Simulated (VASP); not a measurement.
# BeRe2 (Pnnm) in VASP: single point with PBE

Aim: the single point of BeRe2 with PBE.

All numbers are computed with VASP 6.6.1; they aren't measurements. Logs are shortened: lines on timing, memory, paths and dates and some standing lists are left out, and cuts for length are marked.

### 1 The cell of the first run

It takes space group Pnnm (No. 58, orthorhombic). The conventional cell has a = 4.754 Å, b = 5.362 Å, c = 3.048 Å, α = 90.00°, β = 90.00°, γ = 90.00°. Be (site symmetry 2/m) has 6 Re at 2.16 to 2.17 Å within 2.9 Å. Within 2.9 Å of Re (site symmetry m) lie 3 Be at 2.16 to 2.17 Å and 1 Re at 2.62 Å.

### 2 Single point, PBE

INCAR

```
  ALGO = Fast
  EDIFF = 1E-7
  ENCUT = 520
  GGA = PE
  ISIF = 2
  ISMEAR = 0
  LASPH = T
  LCHARG = F
  LREAL = F
  LWAVE = F
  NBANDS = 25
  NELM = 80
  PREC = Accurate
  SIGMA = 0.1
```

KPOINTS

```
k-points
0
Gamma
  8 8 12
```

POSCAR

```
BeRe2
1.0
    4.7539746449      0.0000000000      0.0000000000
    0.0000000000      5.3624221039      0.0000000000
    0.0000000000      0.0000000000      3.0478531636
Be Re
2 4
Direct
    0.0000000000      0.0000000000      0.0000000000
    0.5000000000      0.5000000000      0.5000000000
    0.2202125964      0.3527396323      0.0000000000
    0.7797874036      0.6472603677      0.0000000000
    0.7202125964      0.1472603677      0.5000000000
    0.2797874036      0.8527396323      0.5000000000
```

Potentials or basis: VASP PAW PBE potentials, release 64 (Be, Re).

On the command line:

```
cat potpaw_PBE.64/Be/POTCAR potpaw_PBE.64/Re/POTCAR > POTCAR
mpirun -np 1 vasp_std > vasp.out
```

OUTCAR:

```text
EDIFF = 1E-7
   ENCUT = 520
   GGA = PE
   ISIF = 2
   ISMEAR = 0
   LASPH = T
   LREAL = F
   NELM = 80
   PREC = Accurate

 ion  position               nearest neighbor table
   1  0.000  0.000  0.000-   3 2.16   4 2.16   5 2.17   6 2.17   5 2.17   6 2.17
   2  0.500  0.500  0.500-   5 2.16   6 2.16   3 2.17   4 2.17   3 2.17   4 2.17
   3  0.220  0.353  0.000-   1 2.16   2 2.17   2 2.17   4 2.62   5 3.03   5 3.03   5 3.03   5 3.03
                             4 3.09   6 3.10   6 3.10   6 3.10   6 3.10
   4  0.780  0.647  0.000-   1 2.16   2 2.17   2 2.17   3 2.62   6 3.03   6 3.03   6 3.03   6 3.03
                             3 3.09   5 3.10   5 3.10   5 3.10   5 3.10
   5  0.720  0.147  0.500-   2 2.16   1 2.17   1 2.17   6 2.62   3 3.03   3 3.03   3 3.03   3 3.03
                             6 3.09   4 3.10   4 3.10   4 3.10   4 3.10
   6  0.280  0.853  0.500-   2 2.16   1 2.17   1 2.17   5 2.62   4 3.03   4 3.03   4 3.03   4 3.03
                             5 3.09   3 3.10   3 3.10   3 3.10   3 3.10

  LATTYP: Found a simple orthorhombic cell.
 ALAT       =     3.0478531636
 B/A-ratio  =     1.5597781093
 C/A-ratio  =     1.7594095962

  Lattice vectors:

 A1 = (   0.0000000000,   0.0000000000,   3.0478531636)
 A2 = (   4.7539746449,   0.0000000000,   0.0000000000)
 A3 = (   0.0000000000,   5.3624221039,   0.0000000000)

Analysis of symmetry for initial positions (statically):
=====================================================================
 Subroutine PRICEL returns:
 Original cell was already a primitive cell.

 Routine SETGRP: Setting up the symmetry group for a
 simple orthorhombic supercell.

 Subroutine GETGRP returns: Found  8 space group operations
 (whereof  4 operations were pure point group operations)
 out of a pool of  8 trial point group operations.

The static configuration has the point symmetry C_2h.
 The point group associated with its full space group is D_2h.

Analysis of symmetry for dynamics (positions and initial velocities):
=====================================================================
 Subroutine PRICEL returns:
 Original cell was already a primitive cell.

 Routine SETGRP: Setting up the symmetry group for a
 simple orthorhombic supercell.

 Subroutine GETGRP returns: Found  8 space group operations
 (whereof  4 operations were pure point group operations)
 out of a pool of  8 trial point group operations.

The dynamic configuration has the point symmetry C_2h.
 The point group associated with its full space group is D_2h.

 Subroutine INISYM returns: Found  8 space group operations
 (whereof  4 operations are pure point group operations),
 and found     1 'primitive' translations

----------------------------------------------------------------------------------------

                                     Primitive cell

  volume of cell :      77.6984

  direct lattice vectors                    reciprocal lattice vectors
     4.753974645  0.000000000  0.000000000     0.210350302  0.000000000  0.000000000
     0.000000000  5.362422104  0.000000000     0.000000000  0.186482895  0.000000000
     0.000000000  0.000000000  3.047853164     0.000000000  0.000000000  0.328099796

  length of vectors
     4.753974645  5.362422104  3.047853164     0.210350302  0.186482895  0.328099796

  position of ions in fractional coordinates (direct lattice)
     0.000000000  0.000000000  0.000000000
     0.500000000  0.500000000  0.500000000
     0.220212596  0.352739632  0.000000000
     0.779787404  0.647260368  0.000000000
     0.720212596  0.147260368  0.500000000
     0.279787404  0.852739632  0.500000000

  ion indices of the primitive-cell ions
   primitive index   ion index
                 1           1
                 2           2
                 3           3
                 4           4
                 5           5
                 6           6

----------------------------------------------------------------------------------------

 KPOINTS: k-points

Automatic generation of k-mesh.
 Grid dimensions read from file:
 generate k-points for:    8    8   12

 Generating k-lattice:

  Cartesian coordinates                     Fractional coordinates (reciprocal lattice)
     0.026293788  0.000000000  0.000000000     0.125000000  0.000000000  0.000000000
     0.000000000  0.023310362  0.000000000     0.000000000  0.125000000  0.000000000
     0.000000000  0.000000000  0.027341650     0.000000000  0.000000000  0.083333333

  Length of vectors
     0.026293788  0.023310362  0.027341650

  Shift w.r.t. Gamma in fractional coordinates (k-lattice)
     0.000000000  0.000000000  0.000000000

 Subroutine IBZKPT returns following result:
 ===========================================

 Found    175 irreducible k-points:

 Following reciprocal coordinates:
            Coordinates               Weight
  0.000000  0.000000  0.000000      1.000000
  0.125000  0.000000  0.000000      2.000000
  0.250000  0.000000  0.000000      2.000000
  0.375000  0.000000  0.000000      2.000000
  0.500000  0.000000  0.000000      1.000000
  0.000000  0.125000  0.000000      2.000000
[... 16 lines left out ...]
  0.250000  0.500000  0.000000      2.000000
  0.375000  0.500000  0.000000      2.000000
 [... further k-points ...]
   k-points           NKPTS =    175   k-points in BZ     NKDIM =    175   number of bands    NBANDS=     25
   number of dos      NEDOS =    301   number of ions     NIONS =      6
   total plane-waves  NPLWV =  34560
   dimension x,y,z NGX =    36 NGY =   40 NGZ =   24
   dimension x,y,z NGXF=    72 NGYF=   80 NGZF=   48
   ions per type =               2   4
   NGX,Y,Z   is equivalent  to a cutoff of  12.59, 12.40, 13.09 a.u.
   NGXF,Y,Z  is equivalent  to a cutoff of  25.18, 24.80, 26.18 a.u.
 SYSTEM =  unknown system
   PREC   = accura    normal or accurate (medium, high low for compatibility)
   ISTART =      0    job   : 0-new  1-cont  2-samecut
   ICHARG =      2    charge: 1-file 2-atom 10-const
   ISPIN  =      1    spin polarized calculation?
   LNONCOLLINEAR =      F non collinear calculations
   LSORBIT =      F    spin-orbit coupling
   LASPH  =      T    aspherical Exc in radial PAW
   ENCUT  =  520.0 eV  38.22 Ry    6.18 a.u.   8.84  9.97  5.67*2*pi/ulx,y,z
   NELM   =     80;   NELMIN=  2; NELMDL= -5     # of ELM steps
   EDIFF  = 0.1E-06   stopping-criterion for ELM
   LREAL  =      F    real-space projection
   EDIFFG = 0.1E-05   stopping-criterion for IOM
   NSW    =      0    number of steps for IOM
   IBRION =     -1    ionic relax: 0-MD 1-quasi-New 2-CG
   NFREE  =      0    steps in history (QN), initial steepest desc. (CG)
   ISIF   =      2    stress and relaxation
   ISYM   =      2    0-nonsym 1-usesym 2-fastsym
   POTIM  = 0.5000    time-step for ionic-motion
   TEBEG  =    0.0;   TEEND  =   0.0 temperature during run
   PSTRESS=    0.0 pullay stress
   NELECT =      32.0000    total number of electrons
   NUPDOWN=      -1.0000    fix difference up-down
   EMIN   =  10.00;   EMAX   =-10.00  energy-range for DOS
   EFERMI =   0.00;   METHOD = LEGACY
   ISMEAR =     0;   SIGMA  =   0.10  broadening in eV -4-tet -1-fermi 0-gaus
   EFERMI_NEDOS =   21; number of points for ismear=-14 and -15
   IALGO  =     68    algorithm
   IMIX   =      4    mixing-type and parameters
     AMIX     =   0.40;   BMIX     =  1.00
     AMIX_MAG =   1.60;   BMIX_MAG =  1.00
  volume/ion in A,a.u.               =      12.95        87.39
  Fermi-wavevector in a.u.,A,eV,Ry     =   1.218019  2.301723 20.185211  1.483571
  Thomas-Fermi vector in A             =   2.353320
   LORBIT       =      0    0 simple, 1 ext, 2 COOP (PROOUT), +10 PAW based schemes
   GGA     = PE    functional components
   LHFCALC =     F    Hartree Fock is set to
   AEXX    =    0.0000 exact exchange contribution
   IVDW    =     0    specifies the selected vdW correction
   LEPSILON=     F    determine dielectric tensor
   LRPA    =     F    only Hartree local field effects (RPA)
 non-spin polarized calculation
 RMM-DIIS sequential band-by-band and
 Gauss-broadening in eV      SIGMA  =   0.10
  energy-cutoff  :      520.00
  volume of cell :       77.70
 maximum number of plane-waves:      2133
 NGX is ok and might be reduce to    36

 number of electron      31.9999998 magnetization

 Free energy of the ion-electron system (eV)
  ---------------------------------------------------
  ext. energy  EPLUGINS =         0.00000000
  ---------------------------------------------------
  free energy    TOTEN  =       -53.82370818 eV

  energy without entropy =      -53.80642121  energy(sigma->0) =      -53.81506470

 E-fermi :   7.1981     XC(G=0): -12.8201

 val. band max:        7.1746869819   @ k =   0.3750   0.0000   0.0833
 cond. band min:       7.1981668449   @ k =   0.5000   0.0000   0.2500
 fundamental gap:      0.0234798630
 Fermi energy:         7.1981353088

 k-point     1 :       0.0000    0.0000    0.0000
  band No.  band energies     occupation
      1      -2.6959      2.00000
      2       0.5887      2.00000
      3       1.1082      2.00000
      4       1.6908      2.00000
      5       2.8150      2.00000
      6       3.3748      2.00000
[... 17 lines left out ...]
     24      11.0276      0.00000
     25      13.3629      0.00000

 k-point     2 :       0.1250    0.0000    0.0000
  band No.  band energies     occupation
      1      -2.5601      2.00000
      2       0.5337      2.00000
      3       0.9772      2.00000
      4       1.6247      2.00000
      5       3.0408      2.00000
      6       3.0820      2.00000
[... 17 lines left out ...]
     24      10.5930      0.00000
     25      11.6356      0.00000
[... 586 lines left out ...]
     24       9.7502      0.00000
     25      13.9462      0.00000

 k-point    24 :       0.3750    0.5000    0.0000
  band No.  band energies     occupation
      1      -0.2732      2.00000
      2      -0.2732      2.00000
      3       1.0373      2.00000
      4       1.0373      2.00000
      5       3.2679      2.00000
      6       3.2679      2.00000
[... 17 lines left out ...]
     24       9.3921      0.00000
     25      14.2417      0.00000

 [... further k-points ...]

------------------------ aborting loop because EDIFF is reached ----------------------------------------

  FORCE on cell =-STRESS in cart. coord.  units (eV):
  Direction    XX          YY          ZZ          XY          YZ          ZX
  --------------------------------------------------------------------------------------
  -------------------------------------------------------------------------------------
  Total       -0.0780229     -0.0054349      0.1104230      0.0000000      0.0000000      0.0000000
  in kB       -1.6088703     -0.1120699      2.2769757      0.0000000      0.0000000      0.0000000
  external PRESSURE =       0.1853452 kB  Pullay stress =       0.0000000 kB

 VOLUME and BASIS-vectors are now :
 -----------------------------------------------------------------------------
  energy-cutoff  :      520.00
  volume of cell :       77.70
      direct lattice vectors                 reciprocal lattice vectors
     4.753974645  0.000000000  0.000000000     0.210350302  0.000000000  0.000000000
     0.000000000  5.362422104  0.000000000     0.000000000  0.186482895  0.000000000
     0.000000000  0.000000000  3.047853164     0.000000000  0.000000000  0.328099796

 POSITION                                       TOTAL-FORCE (eV/Angst)
 -----------------------------------------------------------------------------------
      0.00000      0.00000      0.00000         0.000000     -0.000000      0.000000
      2.37699      2.68121      1.52393         0.000000     -0.000000      0.000000
      1.04689      1.89154      0.00000        -0.063656      0.043216      0.000000
      3.70709      3.47088      0.00000         0.063656     -0.043216      0.000000
      3.42387      0.78967      1.52393        -0.063656     -0.043216     -0.000000
      1.33010      4.57275      1.52393         0.063656      0.043216      0.000000
 -----------------------------------------------------------------------------------
    total drift:                                0.000000     -0.000000     -0.000000

  FREE ENERGIE OF THE ION-ELECTRON SYSTEM (eV)
  ---------------------------------------------------
  free  energy   TOTEN  =       -53.8237081825 eV

  energy  without entropy=      -53.8064212134  energy(sigma->0) =      -53.81506470
```

Run time: 4.9 min. Hardware: 1 thread of Intel Xeon Platinum 8488C (Sapphire Rapids), shared host; peak memory 0.4 GiB.

What came out:

```yaml
Free_energy: -53.8237 eV
Pressure: 0.0 GPa
Largest_force: 0.077 eV/Å
Band_gap_on_the_k_mesh: zero (bands 16 and 17 overlap by 2.42 eV)
```

Forces in eV/Å, atoms in the order of the input:
```
Be   0.000  0.000  0.000
Be   0.000  0.000  0.000
Re  -0.064  0.043  0.000
Re   0.064 -0.043  0.000
Re  -0.064 -0.043  0.000
Re   0.064  0.043  0.000
```

Levels at points of the mesh, in eV from the Fermi level:
| k point | band 14 | band 15 | band 16 | band 17 | band 18 | band 19 |
| --- | --- | --- | --- | --- | --- | --- |
| (0.00, 0.00, 0.00) | -1.43 | -0.93 | -0.73 | -0.56 | -0.19 | 0.78 |
| (0.50, 0.00, 0.00) | -1.28 | -1.09 | -1.09 | 0.18 | 0.18 | 0.89 |
| (0.00, 0.50, 0.00) | -2.43 | -0.71 | -0.71 | 0.04 | 0.04 | 0.34 |
| (0.50, 0.50, 0.00) | -2.50 | -1.16 | -1.16 | 0.47 | 0.47 | 0.69 |
| (0.00, 0.00, 0.50) | -2.20 | 0.79 | 0.79 | 1.52 | 1.52 | 2.16 |
| (0.50, 0.00, 0.50) | -1.81 | -0.59 | -0.59 | -0.06 | -0.06 | 1.99 |
| (0.00, 0.50, 0.50) | -1.98 | 1.57 | 1.57 | 1.64 | 1.64 | 1.76 |
| (0.50, 0.50, 0.50) | -0.62 | -0.25 | -0.25 | 1.42 | 1.42 | 1.89 |

Caveat: spin-orbit coupling is left out, which moves the levels of the heavy elements.

The gap in the log of VASP goes by the Fermi energy; the results here count the filled bands.